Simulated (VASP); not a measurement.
# MgS in VASP: settings compared

The runs below take MgS through single point, with r2SCAN, PBE.

Program: VASP 6.6.1. These are calculated values, not measurements. Logs are shortened: lines on timing, memory, paths and dates and some standing lists are left out, and cuts for length are marked.

## 1. The cell of the first run

The structure is hexagonal, space group P6_3mc (No. 186). Conventional cell: a = 4.029 Å, b = 4.029 Å, c = 6.454 Å, α = 90.00°, β = 90.00°, γ = 120.00°. Mg (site symmetry 3m) has 4 S at 2.45 to 2.46 Å within 3.2 Å. S (site symmetry 3m) has 4 Mg at 2.45 to 2.46 Å within 3.2 Å.

## 2. Single point, r2SCAN

POSCAR reads:

```
MgS
1.0
    4.0286648135      0.0000000000      0.0000000000
   -2.0143324067      3.4889260718      0.0000000000
    0.0000000000      0.0000000000      6.4542161908
Mg S
2 2
Direct
    0.6666666667      0.3333333333      0.4971196674
    0.3333333333      0.6666666667      0.9971196674
    0.3333333333      0.6666666667      0.3778793326
    0.6666666667      0.3333333333      0.8778793326
```

INCAR.step1 reads:

```
ALGO = Normal ; EDIFF = 1E-4
ENCUT = 520 ; GGA = PE
ISMEAR = 0 ; LASPH = T
LCHARG = F ; LREAL = F
LWAVE = T ; NBANDS = 16
NELM = 100 ; PREC = Accurate
SIGMA = 0.01
```

INCAR.step2 reads:

```
ALGO = Normal ; EDIFF = 1E-6
ENCUT = 520 ; ISIF = 2
ISMEAR = 0 ; ISTART = 1
LASPH = T ; LCHARG = T
LELF = T ; LMIXTAU = T
LREAL = F ; LVHAR = T
LWAVE = F ; METAGGA = R2SCAN
NBANDS = 16 ; NELM = 100
PREC = Accurate ; SIGMA = 0.01
```

KPOINTS reads:

```
k-points
0
Gamma
  12 12 4
```

Potentials or basis: VASP PAW PBE potentials, release 64 (Mg, S).

Started as:

```bash
> cat potpaw_PBE.64/Mg/POTCAR potpaw_PBE.64/S/POTCAR > POTCAR
> cp INCAR.step1 INCAR
> mpirun -np 1 vasp_std > vasp.out
> cp INCAR.step2 INCAR
> mpirun -np 1 vasp_std > vasp.out
```

OUTCAR:

```text
EDIFF = 1E-6
   ENCUT = 520
   ISIF = 2
   ISMEAR = 0
   ISTART = 1
   LASPH = T
   LREAL = F
   METAGGA = R2SCAN
   NELM = 100
   PREC = Accurate

 ion  position               nearest neighbor table
   1  0.667  0.333  0.497-   3 2.45   3 2.45   3 2.45   4 2.46
   2  0.333  0.667  0.997-   4 2.45   4 2.45   4 2.45   3 2.46
   3  0.333  0.667  0.378-   1 2.45   1 2.45   1 2.45   2 2.46
   4  0.667  0.333  0.878-   2 2.45   2 2.45   2 2.45   1 2.46

  LATTYP: Found a hexagonal cell.
 ALAT       =     4.0286648135
 C/A-ratio  =     1.6020732649

  Lattice vectors:

 A1 = (   4.0286648135,   0.0000000000,   0.0000000000)
 A2 = (  -2.0143324067,   3.4889260718,   0.0000000000)
 A3 = (   0.0000000000,   0.0000000000,   6.4542161908)

Analysis of symmetry for initial positions (statically):
=====================================================================
 Subroutine PRICEL returns:
 Original cell was already a primitive cell.

 Routine SETGRP: Setting up the symmetry group for a
 hexagonal supercell.

 Subroutine GETGRP returns: Found 12 space group operations
 (whereof  6 operations were pure point group operations)
 out of a pool of 24 trial point group operations.

The static configuration has the point symmetry C_3v.
 The point group associated with its full space group is C_6v.

Analysis of symmetry for dynamics (positions and initial velocities):
=====================================================================
 Subroutine PRICEL returns:
 Original cell was already a primitive cell.

 Routine SETGRP: Setting up the symmetry group for a
 hexagonal supercell.

 Subroutine GETGRP returns: Found 12 space group operations
 (whereof  6 operations were pure point group operations)
 out of a pool of 24 trial point group operations.

The dynamic configuration has the point symmetry C_3v.
 The point group associated with its full space group is C_6v.

 Subroutine INISYM returns: Found 12 space group operations
 (whereof  6 operations are pure point group operations),
 and found     1 'primitive' translations

----------------------------------------------------------------------------------------

                                     Primitive cell

  volume of cell :      90.7186

  direct lattice vectors                    reciprocal lattice vectors
     4.028664813  0.000000000  0.000000000     0.248221196  0.143310575  0.000000000
    -2.014332407  3.488926072  0.000000000     0.000000000  0.286621149  0.000000000
     0.000000000  0.000000000  6.454216191     0.000000000  0.000000000  0.154937481

  length of vectors
     4.028664813  4.028664813  6.454216191     0.286621149  0.286621149  0.154937481

  position of ions in fractional coordinates (direct lattice)
     0.666666667  0.333333333  0.497119667
     0.333333333  0.666666667  0.997119667
     0.333333333  0.666666667  0.377879333
     0.666666667  0.333333333  0.877879333

  ion indices of the primitive-cell ions
   primitive index   ion index
                 1           1
                 2           2
                 3           3
                 4           4

----------------------------------------------------------------------------------------

 KPOINTS: k-points

Automatic generation of k-mesh.
 Grid dimensions read from file:
 generate k-points for:   12   12    4

 Generating k-lattice:

  Cartesian coordinates                     Fractional coordinates (reciprocal lattice)
     0.020685100  0.011942548  0.000000000     0.083333333  0.000000000  0.000000000
     0.000000000  0.023885096  0.000000000     0.000000000  0.083333333  0.000000000
     0.000000000  0.000000000  0.038734370     0.000000000  0.000000000  0.250000000

  Length of vectors
     0.023885096  0.023885096  0.038734370

  Shift w.r.t. Gamma in fractional coordinates (k-lattice)
     0.000000000  0.000000000  0.000000000

 Subroutine IBZKPT returns following result:
 ===========================================

 Found     57 irreducible k-points:

 Following reciprocal coordinates:
            Coordinates               Weight
  0.000000  0.000000  0.000000      1.000000
  0.083333  0.000000  0.000000      6.000000
  0.166667 -0.000000  0.000000      6.000000
  0.250000  0.000000  0.000000      6.000000
  0.333333 -0.000000  0.000000      6.000000
  0.416667  0.000000  0.000000      6.000000
[... 16 lines left out ...]
  0.250000  0.000000  0.250000     12.000000
  0.333333 -0.000000  0.250000     12.000000
 [... further k-points ...]
   k-points           NKPTS =     57   k-points in BZ     NKDIM =     57   number of bands    NBANDS=     16
   number of dos      NEDOS =    301   number of ions     NIONS =      4
   total plane-waves  NPLWV =  43200
   dimension x,y,z NGX =    30 NGY =   30 NGZ =   48
   dimension x,y,z NGXF=    60 NGYF=   60 NGZF=   96
   ions per type =               2   2
   NGX,Y,Z   is equivalent  to a cutoff of  12.38, 12.38, 12.36 a.u.
   NGXF,Y,Z  is equivalent  to a cutoff of  24.76, 24.76, 24.73 a.u.
 SYSTEM =  unknown system
   PREC   = accura    normal or accurate (medium, high low for compatibility)
   ISTART =      1    job   : 0-new  1-cont  2-samecut
   ICHARG =      0    charge: 1-file 2-atom 10-const
   ISPIN  =      1    spin polarized calculation?
   LNONCOLLINEAR =      F non collinear calculations
   LSORBIT =      F    spin-orbit coupling
   LASPH  =      T    aspherical Exc in radial PAW
   ENCUT  =  520.0 eV  38.22 Ry    6.18 a.u.   7.49  7.49 12.00*2*pi/ulx,y,z
   NELM   =    100;   NELMIN=  2; NELMDL=  0     # of ELM steps
   EDIFF  = 0.1E-05   stopping-criterion for ELM
   LREAL  =      F    real-space projection
   EDIFFG = 0.1E-04   stopping-criterion for IOM
   NSW    =      0    number of steps for IOM
   IBRION =     -1    ionic relax: 0-MD 1-quasi-New 2-CG
   NFREE  =      0    steps in history (QN), initial steepest desc. (CG)
   ISIF   =      2    stress and relaxation
   ISYM   =      2    0-nonsym 1-usesym 2-fastsym
   POTIM  = 0.5000    time-step for ionic-motion
   TEBEG  =    0.0;   TEEND  =   0.0 temperature during run
   PSTRESS=    0.0 pullay stress
   NELECT =      16.0000    total number of electrons
   NUPDOWN=      -1.0000    fix difference up-down
   EMIN   =  10.00;   EMAX   =-10.00  energy-range for DOS
   EFERMI =   0.00;   METHOD = LEGACY
   ISMEAR =     0;   SIGMA  =   0.01  broadening in eV -4-tet -1-fermi 0-gaus
   EFERMI_NEDOS =   21; number of points for ismear=-14 and -15
   IALGO  =     38    algorithm
   IMIX   =      4    mixing-type and parameters
     AMIX     =   0.40;   BMIX     =  1.00
     AMIX_MAG =   1.60;   BMIX_MAG =  1.00
  volume/ion in A,a.u.               =      22.68       153.05
  Fermi-wavevector in a.u.,A,eV,Ry     =   0.918085  1.734928 11.468069  0.842879
  Thomas-Fermi vector in A             =   2.043126
   LORBIT       =      0    0 simple, 1 ext, 2 COOP (PROOUT), +10 PAW based schemes
   METAGGA = R2SCAN    functional components
   LHFCALC =     F    Hartree Fock is set to
   AEXX    =    0.0000 exact exchange contribution
   IVDW    =     0    specifies the selected vdW correction
   LEPSILON=     F    determine dielectric tensor
   LRPA    =     F    only Hartree local field effects (RPA)
 non-spin polarized calculation
 Gauss-broadening in eV      SIGMA  =   0.01
  energy-cutoff  :      520.00
  volume of cell :       90.72
 maximum number of plane-waves:      2464
 NGX is ok and might be reduce to    30

 number of electron      16.0000003 magnetization

 Free energy of the ion-electron system (eV)
  ---------------------------------------------------
  ext. energy  EPLUGINS =         0.00000000
  ---------------------------------------------------
  free energy    TOTEN  =       -30.93613019 eV

  energy without entropy =      -30.93613019  energy(sigma->0) =      -30.93613019

 E-fermi :   0.9456     XC(G=0):  -8.7704

 val. band max:        0.8696087848   @ k =   0.0000   0.0000   0.0000
 cond. band min:       5.0042536928   @ k =   0.0000   0.0000   0.0000
 fundamental gap:      4.1346449080
 Fermi energy:         0.9456254698

 k-point     1 :       0.0000    0.0000    0.0000
  band No.  band energies     occupation
      1     -10.9806      2.00000
      2     -10.2422      2.00000
      3      -2.3597      2.00000
      4       0.3347      2.00000
      5       0.3347      2.00000
      6       0.7520      2.00000
[... 8 lines left out ...]
     15      10.0612      0.00000
     16      10.6921      0.00000

 k-point     2 :       0.0833    0.0000    0.0000
  band No.  band energies     occupation
      1     -10.9452      2.00000
      2     -10.2242      2.00000
      3      -2.3040      2.00000
      4       0.1169      2.00000
      5       0.2741      2.00000
      6       0.5170      2.00000
[... 8 lines left out ...]
     15      10.2195      0.00000
     16      10.2685      0.00000

 k-point     3 :       0.1667   -0.0000    0.0000
  band No.  band energies     occupation
      1     -10.8442      2.00000
      2     -10.1763      2.00000
      3      -2.1414      2.00000
      4      -0.4182      2.00000
      5      -0.0091      2.00000
      6       0.1260      2.00000
[... 8 lines left out ...]
     15      10.1918      0.00000
     16      10.2225      0.00000

 k-point     4 :       0.2500    0.0000    0.0000
  band No.  band energies     occupation
      1     -10.6935      2.00000
      2     -10.1152      2.00000
      3      -1.8893      2.00000
      4      -1.0424      2.00000
      5      -0.5857      2.00000
      6      -0.0503      2.00000
[... 8 lines left out ...]
     15      10.2379      0.00000
     16      10.6992      0.00000
[... 324 lines left out ...]
 k-point    22 :       0.1667   -0.0000    0.2500
  band No.  band energies     occupation
      1     -10.7570      2.00000
      2     -10.2865      2.00000
      3      -1.8587      2.00000
      4      -0.4284      2.00000
      5      -0.2102      2.00000
      6       0.2003      2.00000
[... 8 lines left out ...]
     15      10.2474      0.00000
     16      10.3424      0.00000

 k-point    23 :       0.2500    0.0000    0.2500
  band No.  band energies     occupation
      1     -10.6162      2.00000
      2     -10.2082      2.00000
      3      -1.7874      2.00000
      4      -0.9895      2.00000
      5      -0.6320      2.00000
      6       0.0345      2.00000
[... 8 lines left out ...]
     15      10.4034      0.00000
     16      10.8227      0.00000

 k-point    24 :       0.3333   -0.0000    0.2500
  band No.  band energies     occupation
      1     -10.4576      2.00000
      2     -10.1360      2.00000
      3      -1.9137      2.00000
      4      -1.4495      2.00000
      5      -0.7858      2.00000
      6      -0.1146      2.00000
[... 8 lines left out ...]
     15      10.6385      0.00000
     16      11.6571      0.00000

 [... further k-points ...]

------------------------ aborting loop because EDIFF is reached ----------------------------------------

  FORCE on cell =-STRESS in cart. coord.  units (eV):
  Direction    XX          YY          ZZ          XY          YZ          ZX
  --------------------------------------------------------------------------------------
  -------------------------------------------------------------------------------------
  Total       -0.1632212     -0.1632212     -0.1472963     -0.0000000      0.0000000      0.0000000
  in kB       -2.8826426     -2.8826426     -2.6013938     -0.0000000      0.0000000      0.0000000
  external PRESSURE =      -2.7888930 kB  Pullay stress =       0.0000000 kB

 VOLUME and BASIS-vectors are now :
 -----------------------------------------------------------------------------
  energy-cutoff  :      520.00
  volume of cell :       90.72
      direct lattice vectors                 reciprocal lattice vectors
     4.028664813  0.000000000  0.000000000     0.248221196  0.143310575  0.000000000
    -2.014332407  3.488926072  0.000000000     0.000000000  0.286621149  0.000000000
     0.000000000  0.000000000  6.454216191     0.000000000  0.000000000  0.154937481

 POSITION                                       TOTAL-FORCE (eV/Angst)
 -----------------------------------------------------------------------------------
      2.01433      1.16298      3.20852        -0.000000      0.000000      0.003041
     -0.00000      2.32595      6.43563         0.000000     -0.000000      0.003041
     -0.00000      2.32595      2.43891        -0.000000      0.000000     -0.003041
      2.01433      1.16298      5.66602        -0.000000      0.000000     -0.003041
 -----------------------------------------------------------------------------------
    total drift:                               -0.000000      0.000000      0.011294

  FREE ENERGIE OF THE ION-ELECTRON SYSTEM (eV)
  ---------------------------------------------------
  free  energy   TOTEN  =       -30.9361301916 eV

  energy  without entropy=      -30.9361301916  energy(sigma->0) =      -30.93613019
```

Wall time 3.1 min (1 thread of Intel Xeon Platinum 8488C (Sapphire Rapids), shared host); peak memory 0.25 GiB.

Results:

```
Free energy            : -30.9361 eV
Pressure               : -0.3 GPa
Largest force          : 0.003 eV/Å
Band gap on the k mesh : 4.13 eV
```

Forces in eV/Å, atoms in the order of the input:
```
Mg   0.000  0.000  0.003
Mg   0.000  0.000  0.003
S    0.000  0.000 -0.003
S    0.000  0.000 -0.003
```

Caveat: the PAW data sets were made with another functional, which shifts forces and pressure a little. A k mesh can miss the band edges.

(Part 1 of 2 ends here.)
